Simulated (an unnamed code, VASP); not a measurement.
One calculation of Zr3S2, two programs

INCAR

```
PREC = Accurate
ENCUT = 520
EDIFF = 1E-6
ISMEAR = 0
SIGMA = 0.15
LREAL = F
LASPH = T
NELM = 60
ALGO = Normal
ISIF = 2
LWAVE = F
LCHARG = F
GGA = PS
NBANDS = 32
```

KPOINTS

```
regular mesh
0
Gamma
  12 12 12
```

The input POSCAR:

```
Zr3S2
1.0
    2.6956663471      1.5563436911      3.8786091349
   -2.6956663471      1.5563436911      3.8786091349
    0.0000000000     -3.1126873823      3.8786091350
Zr S
3 2
Direct
    0.1618381723      0.8381618277      0.5000000000
    0.5000000000      0.1618381723      0.8381618277
    0.8381618277      0.5000000000      0.1618381723
    0.3349612457      0.3349612457      0.3349612457
    0.6650387543      0.6650387543      0.6650387543
```

Input for the unnamed code:

```yaml
crystal:
  lattice:
    - [2.6956663471, 1.5563436911, 3.8786091349]
    - [-2.6956663471, 1.5563436911, 3.8786091349]
    - [0.0, -3.1126873823, 3.878609135]
  atoms:
    - { symbol: Zr, position: [0.1618381723, 0.8381618277, 0.5] }
    - { symbol: Zr, position: [0.5, 0.1618381723, 0.8381618277] }
    - { symbol: Zr, position: [0.8381618277, 0.5, 0.1618381723] }
    - { symbol: S, position: [0.3349612457, 0.3349612457, 0.3349612457] }
    - { symbol: S, position: [0.6650387543, 0.6650387543, 0.6650387543] }
basis:
  ecutwfc: 420
kpoints:
  mp_grid: { grid: [12, 12, 12] }
hamiltonian:
  xc: pbesol
scf:
  occupations: { method: gaussian, width: 0.15 }
output:
  forces: true
  stress: true
  eigenvalues: true
```

Alike in both runs: task single point; functional PBEsol; k mesh 12 × 12 × 12; occupations gaussian, width 0.15 eV; no spin polarisation.

|  | VASP | unnamed code |
| --- | --- | --- |
| version | VASP 6.6.1 | unnamed code |
| potentials or method | VASP PAW PBE potentials, release 64 (Zr_sv, S) | scalar-relativistic, plane waves, PAW |
| plane-wave cutoff (eV) | 520 | 420 |
| valence electrons in the cell | 48 | 48 |

VASP gave:

* gap on the k mesh at the Fermi level (eV): none
* pressure (GPa): -0.1
* traceless stress, the component that is largest in VASP (GPa): -14.04
* rms of the force components (eV/Å): 0.064

Q: Which values does the unnamed code return?

A: gap on the k mesh at the Fermi level (eV): none; pressure (GPa): -0.2; traceless stress, the component that is largest in VASP (GPa): -14.11; rms of the force components (eV/Å): 0.064.

VASP's potentials were made for PBE, not for PBEsol. Atom by atom the forces differ by 0.002 eV/Å (rms over components). A gap of «none» marks a metal or a gap that the smearing closes.

Time and hardware:

- unnamed code: 19 s of wall time on 1 thread of an Intel Xeon 6975P-C (Granite Rapids), started by `dft run input.yaml --threads 1 --pin off --max-ram 2560MiB --backend cpu --events-out ev --progress --plain --runs-dir out`.

Each time is that of a single run on a host shared with other jobs, which can slow it. A run may also have computed things that aren't shown. The unnamed code was a development build. These times show the scale of the cost.
